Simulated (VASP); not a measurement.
Wanted: the native input for a VASP 6.6.1 run.

```
Task                   : single point
Functional             : PBE
Potentials or basis    : VASP PAW PBE potentials, release 64 (Al, H)
Cutoff                 : 520 eV
k mesh                 : 2 × 2 × 2
Occupations            : gaussian, width 0.05 eV
Spin                   : no spin polarisation
Dipole correction      : no
Further INCAR settings : LREAL = Auto; ALGO = Normal; EDIFF = 1e-06; NBANDS = 70
```

The structure of Al32H (a cell with a defect) lies in POSCAR:

```
Al32H
1.0
    8.1000000000      0.0000000000      0.0000000000
    0.0000000000      8.1000000000      0.0000000000
    0.0000000000      0.0000000000      8.1000000000
Al H
32 1
Direct
    0.4983186420      0.0020527160      0.0007520988
    0.7470428395      0.2467927160      0.0032653086
    0.7517145679     -0.0001011111      0.2483877778
   -0.0021532099     -0.0017400000      0.0023409877
    0.2494972840      0.2495595062     -0.0004925926
    0.4979000000      0.5011787654     -0.0006069136
    0.7498717284      0.7497598765      0.0021370370
    0.2507195062      0.0020545679      0.2482327160
    0.4976104938      0.2494683951      0.2475237037
    0.7438411111      0.5013370370      0.2562091358
    0.4984680247     -0.0001013580      0.5016412346
    0.7525727160      0.2494649383      0.5025077778
    0.7518638272      0.0020474074      0.7492840741
   -0.0216676543      0.4939122222      0.0219334568
    0.2527392593      0.7515614815      0.0027712346
   -0.0030639506      0.2467362963      0.2530523457
    0.2494382716      0.5011851852      0.2478496296
    0.4995879012      0.7508651852      0.2494872840
   -0.0005295062      0.0020512346      0.5018037037
    0.2532566667      0.2467411111      0.4969891358
    0.5063387654      0.5013361728      0.4938327160
    0.7505987654      0.7508655556      0.5005516049
    0.2523323457     -0.0017353086      0.7476881481
    0.5031362963      0.2467943210      0.7467656790
    0.7522772840      0.5011808642      0.7506382716
   -0.0019495062      0.7498056790      0.2502500000
    0.0007413580      0.5011850617      0.5021843210
    0.2521358025      0.7498088889      0.4997814815
    0.0006848148      0.2495607407      0.7505254321
    0.2718537037      0.4939185185      0.7281087654
    0.5003119753      0.7497592593      0.7478934568
   -0.0025507407      0.7515558025      0.7472622222
    0.1250500000      0.5675769136      0.8749854321
```

The input as run:

INCAR

```
SYSTEM = Al32H
ALGO = Normal
EDIFF = 1E-6
ENCUT = 520
GGA = PE
ISIF = 2
ISMEAR = 0
LASPH = .TRUE.
LCHARG = .FALSE.
LREAL = Auto
LWAVE = .FALSE.
NBANDS = 70
NELM = 60
PREC = Accurate
SIGMA = 0.05
```

KPOINTS

```
k-points
0
G
  2 2 2
  0 0 0
```

Potentials or basis: VASP PAW PBE potentials, release 64 (Al, H).

Command:

```sh
$ cat potpaw_PBE.64/Al/POTCAR potpaw_PBE.64/H/POTCAR > POTCAR
$ mpirun -np 1 vasp_std > vasp.out
```

It gave:

The pressure is 1.0 GPa. The largest force is 0.471 eV/Å. The band gap on the k mesh is zero (an odd number of electrons rules out a gap without spin polarisation).

Caveat: the k points lie up to 0.39 Å⁻¹ apart, too coarse for converged energies and pressures of a metal.

Run time: 7.4 min on 1 thread of Intel Xeon 8481C, on a shared host, peak memory 0.57 GiB.
